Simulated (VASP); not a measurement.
Set up this calculation in VASP 6.6.1, as the native input.

| Property | Result |
| --- | --- |
| Task | relaxation of cell and atoms |
| Functional | PBE |
| Potentials or basis | VASP PAW PBE potentials, release 64 (Eu, S) |
| Cutoff | 600 eV |
| k mesh | 4 × 4 × 4 |
| Occupations | gaussian, width 0.1 eV |
| Spin | collinear spin, ferromagnetic start |
| Starting moments | [7.0, 0.0, 0.0, 0.0] μB |
| Dipole correction | no |
| Further INCAR settings | ALGO = Normal; EDIFF = 1e-06; IBRION = 2; EDIFFG = -0.04; NSW = 90; ISIF = 3 |

The structure of EuS3 lies in POSCAR:

```
EuS3
1.0
    4.3694093900      0.0000000000      0.0000000000
    0.0000000000      4.3694093900      0.0000000000
    0.0000000000      0.0000000000      4.3927921000
Eu S
1 3
Direct
    0.0000000000      0.0000000000      0.0000000000
    0.0000000000      0.5000000000      0.5000000000
    0.5000000000      0.0000000000      0.5000000000
    0.5000000000      0.5000000000      0.0000000000
```

These files were run (other wordings do the same):

INCAR

```
SYSTEM = EuS3
  PREC = Accurate
  ENCUT = 600
  EDIFF = 1E-6
  ISMEAR = 0
  SIGMA = 0.1
  LREAL = .FALSE.
  LASPH = .TRUE.
  NELM = 150
  ALGO = Normal
  ISIF = 3
  LWAVE = .FALSE.
  LCHARG = .FALSE.
  ISPIN = 2
  MAGMOM = 7 0 0 0
  LORBIT = 11
  LMAXMIX = 6
  GGA = PE
  IBRION = 2
  NSW = 90
  EDIFFG = -0.04
```

KPOINTS

```
regular mesh
0
G
  4 4 4
  0 0 0
```

Potentials or basis: VASP PAW PBE potentials, release 64 (Eu, S).

Command:

```console
$ cat potpaw_PBE.64/Eu/POTCAR potpaw_PBE.64/S/POTCAR > POTCAR
$ mpirun -np 1 vasp_std > vasp.out
```

It gave:

The relaxed volume is 19.46 Å³/atom and the relaxed cell is a = 4.261 Å, b = 4.261 Å, c = 4.287 Å, α = 90.00°, β = 90.00°, γ = 90.00°. The space group after relaxing (to 0.05 Å) is Pm-3m (No. 221), the energy gained by relaxing is 21.5 meV/atom and the ionic steps are 3. The pressure after relaxing is 0.1 GPa, the net moment is 6.28 μB per cell and the site moments are Eu +6.33; S -0.07 μB. The valence electrons inside the program's atomic spheres are Eu 14.63; S 3.60.

Caveat: a cell with one magnetic atom can't hold antiferromagnetic order, which such compounds often take; without U or exact exchange the f levels are misplaced, which can close gaps and shift moments and volumes.

Run time: 4.7 min on 1 thread of Intel(R) Xeon(R) 6975P-C (Granite Rapids), with other jobs on the host, peak memory 0.3 GiB.
